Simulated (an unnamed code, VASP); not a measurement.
## YN: VASP beside the unnamed code

```xyz
2
Lattice="0.0000 2.6480 2.6480 2.6480 0.0000 2.6480 2.6480 2.6480 0.0000" Properties=species:S:1:pos:R:3 pbc="T T T"
Y     0.0000    0.0000    0.0000
N     3.9720    3.9720    3.9720
```

Alike in both runs: task single point; functional revPBE; k mesh 6 × 6 × 6; no spin polarisation.

|  | VASP | unnamed code |
| --- | --- | --- |
| version | VASP 6.6.1 | unnamed code |
| potentials or method | VASP PAW PBE potentials, release 64 (Y_sv, N), cutoff 600 eV | scalar-relativistic, plane waves, PAW |
| occupations | fermi-dirac, width 0.1 eV | fermi-dirac |
| valence electrons in the cell | 16 | 16 |

VASP gave:

- gap on the k mesh at the Fermi level (eV): 2.10
- least direct gap on the mesh (eV): 2.30
- pressure (GPa): 0.4

Task: Which values does the unnamed code return?

Result: gap on the k mesh at the Fermi level (eV): 2.12; least direct gap on the mesh (eV): 2.30; pressure (GPa): 0.6.

VASP's potentials were made for PBE, not for revPBE.

Time and hardware:

|  | VASP | unnamed code |
| --- | --- | --- |
| wall time | not given | 2 s |
| run on | 1 core | 1 thread |
| processor | AMD EPYC 7R43 (Zen 3) | not recorded |
| launch command | `mpirun -np 1 vasp_std > vasp.out` | `dft run input.yaml --threads 1 --pin off --max-ram 1331MiB --backend cpu --events-out ev --progress --plain --runs-dir out` |

Each time is that of a single run on a host shared with other jobs, which can slow it. A time includes anything else that the run computed. The unnamed code was a development build.
